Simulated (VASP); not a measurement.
# H2 in VASP: single point with PBEsol

Aim: the single point of H2 with PBEsol.

Everything below comes from runs of VASP 6.6.1. Logs are shortened: lines on timing, memory, paths and dates and some standing lists are left out, and cuts for length are marked.

## (1) The cell of the first run

The cell holds a cluster in a box, 2 atoms: a = 11.000 Å, b = 11.500 Å, c = 12.000 Å, α = 90.00°, β = 90.00°, γ = 90.00°.

## (2) Single point, PBEsol

INCAR

```
SYSTEM = H
PREC = Accurate
ENCUT = 500
EDIFF = 1E-6
ISMEAR = -1
SIGMA = 0.05
LREAL = .False.
LASPH = .True.
NELM = 120
ALGO = Normal
ISIF = 2
LWAVE = .False.
LCHARG = .False.
GGA = PS
NBANDS = 8
GGA_COMPAT = .False.
```

KPOINTS

```
Automatic mesh
0
Gamma
  1 1 1
  0 0 0
```

POSCAR

```
H
1.0
   11.0000000000      0.0000000000      0.0000000000
    0.0000000000     11.5000000000      0.0000000000
    0.0000000000      0.0000000000     12.0000000000
H
2
Direct
    0.5000000000      0.5000000000      0.4684050000
    0.5000000000      0.5000000000      0.5315950000
```

Potentials or basis: VASP PAW PBE potentials, release 64 (H).

Launch:

```console
$ cat potpaw_PBE.64/H/POTCAR > POTCAR
$ mpirun -np 1 vasp_gam > vasp.out
```

OUTCAR:

```text
SYSTEM = H
   PREC = Accurate
   ENCUT = 500
   EDIFF = 1E-6
   ISMEAR = -1
   LREAL = .False.
   LASPH = .True.
   NELM = 120
   ISIF = 2
   GGA = PS

 ion  position               nearest neighbor table
   1  0.500  0.500  0.468-   2 0.76
   2  0.500  0.500  0.532-   1 0.76

  LATTYP: Found a simple orthorhombic cell.
 ALAT       =    11.0000000000
 B/A-ratio  =     1.0454545455
 C/A-ratio  =     1.0909090909

  Lattice vectors:

 A1 = (  11.0000000000,   0.0000000000,   0.0000000000)
 A2 = (   0.0000000000,  11.5000000000,   0.0000000000)
 A3 = (   0.0000000000,   0.0000000000,  12.0000000000)

Analysis of symmetry for initial positions (statically):
=====================================================================
 Subroutine PRICEL returns:
 Original cell was already a primitive cell.

 Routine SETGRP: Setting up the symmetry group for a
 simple orthorhombic supercell.

 Subroutine GETGRP returns: Found  8 space group operations
 (whereof  8 operations were pure point group operations)
 out of a pool of  8 trial point group operations.

The static configuration has the point symmetry D_2h.

Analysis of symmetry for dynamics (positions and initial velocities):
=====================================================================
 Subroutine PRICEL returns:
 Original cell was already a primitive cell.

 Routine SETGRP: Setting up the symmetry group for a
 simple orthorhombic supercell.

 Subroutine GETGRP returns: Found  8 space group operations
 (whereof  8 operations were pure point group operations)
 out of a pool of  8 trial point group operations.

The dynamic configuration has the point symmetry D_2h.

 Subroutine INISYM returns: Found  8 space group operations
 (whereof  8 operations are pure point group operations),
 and found     1 'primitive' translations

----------------------------------------------------------------------------------------

                                     Primitive cell

  volume of cell :    1518.0000

  direct lattice vectors                    reciprocal lattice vectors
    11.000000000  0.000000000  0.000000000     0.090909091  0.000000000  0.000000000
     0.000000000 11.500000000  0.000000000     0.000000000  0.086956522  0.000000000
     0.000000000  0.000000000 12.000000000     0.000000000  0.000000000  0.083333333

  length of vectors
    11.000000000 11.500000000 12.000000000     0.090909091  0.086956522  0.083333333

  position of ions in fractional coordinates (direct lattice)
     0.500000000  0.500000000  0.468405000
     0.500000000  0.500000000  0.531595000

  ion indices of the primitive-cell ions
   primitive index   ion index
                 1           1
                 2           2

----------------------------------------------------------------------------------------

 KPOINTS: Automatic mesh

Automatic generation of k-mesh.
 Grid dimensions read from file:
 generate k-points for:    1    1    1

 Generating k-lattice:

  Cartesian coordinates                     Fractional coordinates (reciprocal lattice)
     0.090909091  0.000000000  0.000000000     1.000000000  0.000000000  0.000000000
     0.000000000  0.086956522  0.000000000     0.000000000  1.000000000  0.000000000
     0.000000000  0.000000000  0.083333333     0.000000000  0.000000000  1.000000000

  Length of vectors
     0.090909091  0.086956522  0.083333333

  Shift w.r.t. Gamma in fractional coordinates (k-lattice)
     0.000000000  0.000000000  0.000000000

 Subroutine IBZKPT returns following result:
 ===========================================

 Found      1 irreducible k-points:

 Following reciprocal coordinates:
            Coordinates               Weight
  0.000000  0.000000  0.000000      1.000000
   k-points           NKPTS =      1   k-points in BZ     NKDIM =      1   number of bands    NBANDS=      8
   number of dos      NEDOS =    301   number of ions     NIONS =      2
   total plane-waves  NPLWV = 604800
   dimension x,y,z NGX =    80 NGY =   84 NGZ =   90
   dimension x,y,z NGXF=   160 NGYF=  168 NGZF=  180
   ions per type =               2
   NGX,Y,Z   is equivalent  to a cutoff of  12.09, 12.14, 12.47 a.u.
   NGXF,Y,Z  is equivalent  to a cutoff of  24.18, 24.29, 24.94 a.u.
 SYSTEM =  H
   PREC   = accura    normal or accurate (medium, high low for compatibility)
   ISTART =      0    job   : 0-new  1-cont  2-samecut
   ICHARG =      2    charge: 1-file 2-atom 10-const
   ISPIN  =      1    spin polarized calculation?
   LNONCOLLINEAR =      F non collinear calculations
   LSORBIT =      F    spin-orbit coupling
   LASPH  =      T    aspherical Exc in radial PAW
   ENCUT  =  500.0 eV  36.75 Ry    6.06 a.u.  20.06 20.97 21.88*2*pi/ulx,y,z
   NELM   =    120;   NELMIN=  2; NELMDL= -5     # of ELM steps
   EDIFF  = 0.1E-05   stopping-criterion for ELM
   LREAL  =      F    real-space projection
   EDIFFG = 0.1E-04   stopping-criterion for IOM
   NSW    =      0    number of steps for IOM
   IBRION =     -1    ionic relax: 0-MD 1-quasi-New 2-CG
   NFREE  =      0    steps in history (QN), initial steepest desc. (CG)
   ISIF   =      2    stress and relaxation
   ISYM   =      2    0-nonsym 1-usesym 2-fastsym
   POTIM  = 0.5000    time-step for ionic-motion
   TEBEG  =    0.0;   TEEND  =   0.0 temperature during run
   PSTRESS=    0.0 pullay stress
   NELECT =       2.0000    total number of electrons
   NUPDOWN=      -1.0000    fix difference up-down
   EMIN   =  10.00;   EMAX   =-10.00  energy-range for DOS
   EFERMI =   0.00;   METHOD = LEGACY
   ISMEAR =    -1;   SIGMA  =   0.05  broadening in eV -4-tet -1-fermi 0-gaus
   EFERMI_NEDOS =   21; number of points for ismear=-14 and -15
   IALGO  =     38    algorithm
   IMIX   =      4    mixing-type and parameters
     AMIX     =   0.40;   BMIX     =  1.00
     AMIX_MAG =   1.60;   BMIX_MAG =  1.00
  volume/ion in A,a.u.               =     759.00      5121.98
  Fermi-wavevector in a.u.,A,eV,Ry     =   0.179471  0.339151  0.438241  0.032210
  Thomas-Fermi vector in A             =   0.903340
   LORBIT       =      0    0 simple, 1 ext, 2 COOP (PROOUT), +10 PAW based schemes
   GGA     = PS    functional components
   LHFCALC =     F    Hartree Fock is set to
   AEXX    =    0.0000 exact exchange contribution
   IVDW    =     0    specifies the selected vdW correction
   LEPSILON=     F    determine dielectric tensor
   LRPA    =     F    only Hartree local field effects (RPA)
 non-spin polarized calculation
  energy-cutoff  :      500.00
  volume of cell :     1518.00
 maximum number of plane-waves:     19274
   NGX = 41   NGY = 41   NGZ = 43

 number of electron       1.9999999 magnetization

 Free energy of the ion-electron system (eV)
  ---------------------------------------------------
  ext. energy  EPLUGINS =         0.00000000
  ---------------------------------------------------
  free energy    TOTEN  =        -6.51261690 eV

  energy without entropy =       -6.51261690  energy(sigma->0) =       -6.51261690

 E-fermi :  -8.9075     XC(G=0):  -0.2517

 val. band max:      -10.1213919388   @ k =   0.0000   0.0000   0.0000
 cond. band min:      -0.1134442238   @ k =   0.0000   0.0000   0.0000
 fundamental gap:     10.0079477150
 Fermi energy:        -8.9075058156

 k-point     1 :       0.0000    0.0000    0.0000
  band No.  band energies     occupation
      1     -10.1214      2.00000
      2      -0.1134      0.00000
      3       0.3256      0.00000
      4       0.7966      0.00000
      5       0.8706      0.00000
      6       0.9498      0.00000
      7       1.0477      0.00000
      8       1.1531      0.00000

------------------------ aborting loop because EDIFF is reached ----------------------------------------

  FORCE on cell =-STRESS in cart. coord.  units (eV):
  Direction    XX          YY          ZZ          XY          YZ          ZX
  --------------------------------------------------------------------------------------
  -------------------------------------------------------------------------------------
  Total       -0.0334963     -0.0337973     -0.0363449      0.0000000      0.0000000      0.0000000
  in kB       -0.0353538     -0.0356714     -0.0383603      0.0000000      0.0000000      0.0000000
  external PRESSURE =      -0.0364618 kB  Pullay stress =       0.0000000 kB

 VOLUME and BASIS-vectors are now :
 -----------------------------------------------------------------------------
  energy-cutoff  :      500.00
  volume of cell :     1518.00
      direct lattice vectors                 reciprocal lattice vectors
    11.000000000  0.000000000  0.000000000     0.090909091  0.000000000  0.000000000
     0.000000000 11.500000000  0.000000000     0.000000000  0.086956522  0.000000000
     0.000000000  0.000000000 12.000000000     0.000000000  0.000000000  0.083333333

 POSITION                                       TOTAL-FORCE (eV/Angst)
 -----------------------------------------------------------------------------------
      5.50000      5.75000      5.62086         0.000000      0.000000     -0.006421
      5.50000      5.75000      6.37914         0.000000      0.000000      0.006421
 -----------------------------------------------------------------------------------
    total drift:                                0.000000      0.000000      0.000000

  FREE ENERGIE OF THE ION-ELECTRON SYSTEM (eV)
  ---------------------------------------------------
  free  energy   TOTEN  =        -6.5126169006 eV

  energy  without entropy=       -6.5126169006  energy(sigma->0) =       -6.51261690
```

Run time: 71 s. Hardware: 1 thread of Intel Xeon (Emerald Rapids), shared host; peak memory 0.93 GiB.

Results:

- Free energy: -6.5126 eV
- Largest force: 0.006 eV/Å

Forces in eV/Å, atoms in the order of the input:
```
H    0.000  0.000 -0.006
H    0.000  0.000  0.006
```

Levels at points of the mesh, in eV from the Fermi level:
```tsv
k point	band 1	band 2	band 3	band 4	band 5
(0.00, 0.00, 0.00)	-1.21	8.79	9.23	9.70	9.78
```

Caveat: the PAW data sets were made with another functional, which shifts forces and pressure a little.
